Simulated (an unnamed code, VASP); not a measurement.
## Two plane-wave programs on InBiPd

```
CELL_PARAMETERS angstrom
7.37596 0.00000 0.00000
0.00000 4.14779 0.00000
0.00000 0.00000 8.53304
ATOMIC_POSITIONS crystal
Bi 0.94907 0.25000 0.66154
Bi 0.55093 0.75000 0.16154
Bi 0.44907 0.25000 0.83846
Bi 0.05093 0.75000 0.33846
In 0.36592 0.25000 0.43785
In 0.13408 0.75000 0.93785
In 0.86592 0.25000 0.06215
In 0.63408 0.75000 0.56215
Pd 0.23976 0.25000 0.13368
Pd 0.26024 0.75000 0.63368
Pd 0.73976 0.25000 0.36632
Pd 0.76024 0.75000 0.86632
```

Alike in both runs: functional PBEsol; k mesh 4 × 8 × 4; occupations gaussian, width 0.05 eV; no spin polarisation.

The unnamed code relaxed the structure, and its values are those at the end. VASP's run is a single point on that final structure, the one shown.

```csv
,VASP,unnamed code
version,VASP 6.6.1,unnamed code
potentials or method,"VASP PAW PBE potentials, release 64 (Bi_d, In_d, Pd)","scalar-relativistic, plane waves, PAW"
plane-wave cutoff (eV),500,420
valence electrons in the cell,152,184
```

VASP gave:

| Quantity | Value |
| --- | --- |
| gap on the k mesh at the Fermi level (eV) | none |
| pressure (GPa) | 0.0 |
| rms of the force components (eV/Å) | 0.004 |

Question: Which values does the unnamed code return?

Answer: gap on the k mesh at the Fermi level (eV): none; pressure (GPa): 0.0; rms of the force components (eV/Å): 0.003.

VASP's potentials were made for PBE, not for PBEsol. A gap of «none» marks a metal or a gap that the smearing closes. With one functional, cell and mesh, what is left measures potentials, basis and numerics. VASP's potentials hold 152 valence electrons a cell and the unnamed code's 184, so a difference there can come from the potentials and not from the codes.

Spin-orbit coupling is off throughout.

Cost of the runs:

|  | unnamed code | VASP |
| --- | --- | --- |
| wall time | 43 s | not given |
| run on | 8 threads | 1 core |
| processor | Arm Neoverse V2 | Intel Xeon 6975P-C (Granite Rapids) |
| launch command | `dft run input.yaml --threads 8 --pin off --max-ram 14336MiB --backend cpu --events-out ev --progress --plain --runs-dir out` | `mpirun -np 1 vasp_std > vasp.out` |

Each run was timed once on a host shared with other jobs, which can slow it. The unnamed code's time covers its whole relaxation, of 4 steps. The unnamed code was a development build. These times show the scale of the cost.
